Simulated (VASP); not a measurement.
Wanted: the native input for a VASP 6.6.1 run.

```yaml
Task: single point
Functional: PBEsol
Dispersion: D3(BJ)
Potentials_or_basis: VASP PAW PBE potentials, release 64 (Ge_d)
Cutoff: 520 eV
k_mesh: 18 × 18 × 10
Occupations: gaussian, width 0.15 eV
Spin: no spin polarisation
Dipole_correction: no
Further_INCAR_settings: ALGO = Normal; EDIFF = 1e-07; NBANDS = 21
```

The structure of Ge lies in POSCAR:

```
Ge
1.0
    1.4880529250     -2.5946896100      0.0000000000
    1.4880529250      2.5946896100      0.0000000000
    0.0000000000      0.0000000000      4.7275957900
Ge
2
Direct
    0.7121537847      0.5016813862      0.2024070987
    0.3334466300      0.6665533700      0.7500000000
```

This cell differs from its parent crystal: atom 1 (Ge) moved by (+0.450, -0.225) A along [1 1 0] and z.

The input as run:

INCAR

```
SYSTEM = Ge
PREC = Accurate
ENCUT = 520
EDIFF = 1E-7
ISMEAR = 0
SIGMA = 0.15
LREAL = .FALSE.
LASPH = .TRUE.
NELM = 80
ALGO = Normal
ISIF = 2
LWAVE = .FALSE.
LCHARG = .TRUE.
GGA = PS
IVDW = 12
LELF = .TRUE.
LVHAR = .TRUE.
NBANDS = 21
```

KPOINTS

```
Automatic mesh
0
G
  18 18 10
  0 0 0
```

Potentials or basis: VASP PAW PBE potentials, release 64 (Ge_d).

The run is started by

```sh
$ cat potpaw_PBE.64/Ge_d/POTCAR > POTCAR
$ mpirun -np 1 vasp_std > vasp.out
```

Results of the run:

The pressure is -0.3 GPa. The largest force is 0.801 eV/Å. The band gap on the k mesh is zero (bands 14 and 15 overlap by 9.08 eV) and the dispersion energy per atom is -0.339 eV.

Caveat: the cell differs from its parent crystal (atom 1 (Ge) moved by (+0.450, -0.225) A along [1 1 0] and z); the PAW data sets were made with another functional, which shifts forces and pressure a little.

Run time: 21 min on 1 thread of Intel Xeon 8259CL, on a shared host, peak memory 0.97 GiB.
